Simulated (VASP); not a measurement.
Input of a VASP 6.6.1 run:

The input INCAR:

```
SYSTEM = Ca
ALGO = Fast ; EDIFF = 1E-6
ENCUT = 520 ; GGA = PS
ISIF = 2 ; ISMEAR = 0
LASPH = .TRUE. ; LCHARG = .FALSE.
LREAL = .FALSE. ; LWAVE = .FALSE.
NBANDS = 17 ; NELM = 60
PREC = Accurate ; SIGMA = 0.15
```

File KPOINTS:

```
k-points
0
G
  18 18 8
  0 0 0
```

File POSCAR:

```
Ca
1.0
    3.9799995206      0.0000000000      0.0000000000
   -1.9899997603      3.4467806919      0.0000000000
    0.0000000000      0.0000000000      6.5200000000
Ca
2
Direct
    0.3333333333      0.6666666667      0.2500000000
    0.6666666667      0.3333333333      0.7500000000
```

Potentials or basis: VASP PAW PBE potentials, release 64 (Ca_sv).

Command:

```console
$ cat potpaw_PBE.64/Ca_sv/POTCAR > POTCAR
$ mpirun -np 1 vasp_std > vasp.out
```

(1) Predict the pressure.

(2) Estimate the band gap on the k mesh.

Answers

(1) -1.4 GPa.

(2) zero (bands 10 and 11 overlap by 0.45 eV).

Caveat: the PAW data sets were made with another functional, which shifts forces and pressure a little.

Time and hardware: the PBEsol single point behind this (2 atoms in its input) needed 6.3 min of wall time on one MPI rank of Intel Xeon 8481C. The host was shared, so the time is rough.
